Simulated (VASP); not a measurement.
Write the native input for VASP 6.6.1 that does the following.

- Task: single point
- Functional: PBE
- Potentials or basis: VASP PAW PBE potentials, release 64 (Ca_sv)
- Cutoff: 520 eV
- k mesh: 13 × 13 × 13
- Occupations: fermi-dirac, width 0.05 eV
- Spin: no spin polarisation
- Dipole correction: no
- k mesh for the DOS: 20 × 20 × 20
- Occupations for the DOS: tetrahedron
- Further INCAR settings: ALGO = Normal; EDIFF = 1e-06; NBANDS = 11

Ca:

```xyz
1
Lattice="3.5202 0.0000 0.0000 0.0000 3.5202 0.0000 0.0000 0.0000 3.5202" Properties=species:S:1:pos:R:3 pbc="T T T"
Ca    0.0000    0.0000    0.0000
```

This isn't the form of Ca at room conditions, which is fcc.

One way to write it, as run:

POSCAR

```
Ca
1.0
    3.5201533213      0.0000000000      0.0000000000
    0.0000000000      3.5201533213      0.0000000000
    0.0000000000      0.0000000000      3.5201533213
Ca
1
Direct
    0.0000000000      0.0000000000      0.0000000000
```

INCAR.step1

```
PREC = Accurate ; ENCUT = 520
EDIFF = 1E-6 ; ISMEAR = -1
SIGMA = 0.05 ; LREAL = F
LASPH = T ; NELM = 80
ALGO = Normal ; ISIF = 2
LWAVE = F ; LCHARG = T
GGA = PE ; NBANDS = 11
```

KPOINTS.step1

```
regular mesh
0
Gamma
  13 13 13
```

INCAR.step2

```
PREC = Accurate ; ENCUT = 520
EDIFF = 1E-6 ; ISMEAR = -5
SIGMA = 0.05 ; LREAL = F
LASPH = T ; NELM = 80
ALGO = Normal ; ISIF = 2
LWAVE = F ; LCHARG = F
GGA = PE ; LORBIT = 10
NBANDS = 11 ; NEDOS = 1001
ICHARG = 11
```

KPOINTS.step2

```
regular mesh
0
Gamma
  20 20 20
```

Potentials or basis: VASP PAW PBE potentials, release 64 (Ca_sv).

Command:

```console
$ cat potpaw_PBE.64/Ca_sv/POTCAR > POTCAR
$ cp INCAR.step1 INCAR
$ cp KPOINTS.step1 KPOINTS
$ mpirun -np 1 vasp_std > vasp.out
$ cp INCAR.step2 INCAR
$ cp KPOINTS.step2 KPOINTS
$ mpirun -np 1 vasp_std > vasp.out
```

It gave:

The valence electrons inside the program's atomic spheres are Ca 8.10.

It took 76 s on 1 thread of Intel(R) Xeon(R) Platinum 8259CL CPU @ 2.50GHz (Skylake/Cascade Lake) (shared host), peak memory 0.25 GiB.
